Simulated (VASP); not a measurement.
Input of a VASP 6.6.1 run:

File POSCAR:

```
PbSe
1.0
    0.0000000000      3.0606500000      3.0606500000
    3.0606500000      0.0000000000      3.0606500000
    3.0606500000      3.0606500000      0.0000000000
Pb Se
1 1
Direct
    0.0000000000      0.0000000000      0.0000000000
    0.5000000000      0.5000000000      0.5000000000
```

Contents of INCAR.step1:

```
ISMEAR = 0 ; SIGMA = 0.03
LWAVE = True ; LCHARG = False
NBANDS = 22 ; PREC = Accurate
LASPH = True ; LREAL = False
ALGO = Normal ; EDIFF = 1E-6
NELM = 120 ; GGA_COMPAT = False
ENCUT = 280 ; EFERMI = MIDGAP
GGA = PE
```

The input INCAR.step2:

```
GGA = PE ; LHFCALC = True
HFSCREEN = 0.2 ; ISMEAR = 0
SIGMA = 0.03 ; LWAVE = False
LCHARG = False ; NBANDS = 22
PREC = Accurate ; LASPH = True
LREAL = False ; ALGO = Normal
EDIFF = 1E-6 ; NELM = 120
GGA_COMPAT = False ; ENCUT = 280
EFERMI = MIDGAP ; PRECFOCK = Fast
ISTART = 1
```

File KPOINTS:

```
Automatic mesh
0
Gamma
  4 4 4
  0 0 0
```

The input KPOINTS_OPT:

```
path GXWKGLUWLK,UX
6
line-mode
reciprocal
 0.0000000000  0.0000000000  0.0000000000  G
 0.5000000000  0.0000000000  0.5000000000  X

 0.5000000000  0.0000000000  0.5000000000  X
 0.5000000000  0.2500000000  0.7500000000  W

 0.5000000000  0.2500000000  0.7500000000  W
 0.3750000000  0.3750000000  0.7500000000  K

 0.3750000000  0.3750000000  0.7500000000  K
 0.0000000000  0.0000000000  0.0000000000  G

 0.0000000000  0.0000000000  0.0000000000  G
 0.5000000000  0.5000000000  0.5000000000  L

 0.5000000000  0.5000000000  0.5000000000  L
 0.6250000000  0.2500000000  0.6250000000  U

 0.6250000000  0.2500000000  0.6250000000  U
 0.5000000000  0.2500000000  0.7500000000  W

 0.5000000000  0.2500000000  0.7500000000  W
 0.5000000000  0.5000000000  0.5000000000  L

 0.5000000000  0.5000000000  0.5000000000  L
 0.3750000000  0.3750000000  0.7500000000  K

 0.6250000000  0.2500000000  0.6250000000  U
 0.5000000000  0.0000000000  0.5000000000  X
```

Potentials or basis: VASP PAW PBE potentials, release 64 (Pb_d, Se).

Launch:

```sh
$ cat potpaw_PBE.64/Pb_d/POTCAR potpaw_PBE.64/Se/POTCAR > POTCAR
$ cp INCAR.step1 INCAR
$ mpirun -np 1 vasp_std > vasp.out
$ cp INCAR.step2 INCAR
$ mpirun -np 1 vasp_std > vasp.out
```

Task: What does it give for the band gap on the k mesh?

Result: 0.72 eV.

Task: Predict the band gap along the path.

Result: 0.72 eV.

Levels at the corners of the path, in eV from the valence-band top:
| point | band 7 | band 8 | band 9 | band 10 | band 11 | band 12 | band 13 | band 14 |
| --- | --- | --- | --- | --- | --- | --- | --- | --- |
| Γ | -6.66 | -2.20 | -2.20 | -2.20 | 5.50 | 5.50 | 5.50 | 7.17 |
| X | -7.92 | -5.61 | -3.68 | -3.68 | 4.17 | 6.48 | 6.48 | 6.95 |
| X | -7.92 | -5.61 | -3.68 | -3.68 | 4.17 | 6.48 | 6.48 | 6.95 |
| W | -8.69 | -4.78 | -4.78 | -0.96 | 2.42 | 5.67 | 5.67 | 8.57 |
| W | -8.69 | -4.78 | -4.78 | -0.96 | 2.42 | 5.67 | 5.67 | 8.57 |
| K | -8.72 | -5.16 | -3.12 | -2.66 | 4.00 | 4.69 | 6.26 | 6.50 |
| K | -8.72 | -5.16 | -3.12 | -2.66 | 4.00 | 4.69 | 6.26 | 6.50 |
| Γ | -6.66 | -2.20 | -2.20 | -2.20 | 5.50 | 5.50 | 5.50 | 7.17 |
| Γ | -6.66 | -2.20 | -2.20 | -2.20 | 5.50 | 5.50 | 5.50 | 7.17 |
| L | -9.63 | -1.78 | -1.78 | 0.00 | 0.72 | 2.18 | 2.18 | 9.34 |
| L | -9.63 | -1.78 | -1.78 | 0.00 | 0.72 | 2.18 | 2.18 | 9.34 |
| U | -8.72 | -5.16 | -3.12 | -2.66 | 4.00 | 4.69 | 6.26 | 6.50 |
| U | -8.72 | -5.16 | -3.12 | -2.66 | 4.00 | 4.69 | 6.26 | 6.50 |
| W | -8.69 | -4.78 | -4.78 | -0.96 | 2.42 | 5.67 | 5.67 | 8.57 |
| W | -8.69 | -4.78 | -4.78 | -0.96 | 2.42 | 5.67 | 5.67 | 8.57 |
| L | -9.63 | -1.78 | -1.78 | 0.00 | 0.72 | 2.18 | 2.18 | 9.34 |
| L | -9.63 | -1.78 | -1.78 | 0.00 | 0.72 | 2.18 | 2.18 | 9.34 |
| K | -8.72 | -5.16 | -3.12 | -2.66 | 4.00 | 4.69 | 6.26 | 6.50 |
| U | -8.72 | -5.16 | -3.12 | -2.66 | 4.00 | 4.69 | 6.26 | 6.50 |
| X | -7.92 | -5.61 | -3.68 | -3.68 | 4.17 | 6.48 | 6.48 | 6.95 |

Caveat: the k points lie up to 0.44 Å⁻¹ apart; spin-orbit coupling is left out, which moves the levels of the heavy elements.

Timing: the HSE06 band structure behind this (2 atoms in its input) took 14 min of wall time on one MPI rank of Intel Xeon Platinum 8488C (Sapphire Rapids). The host was shared with other jobs.
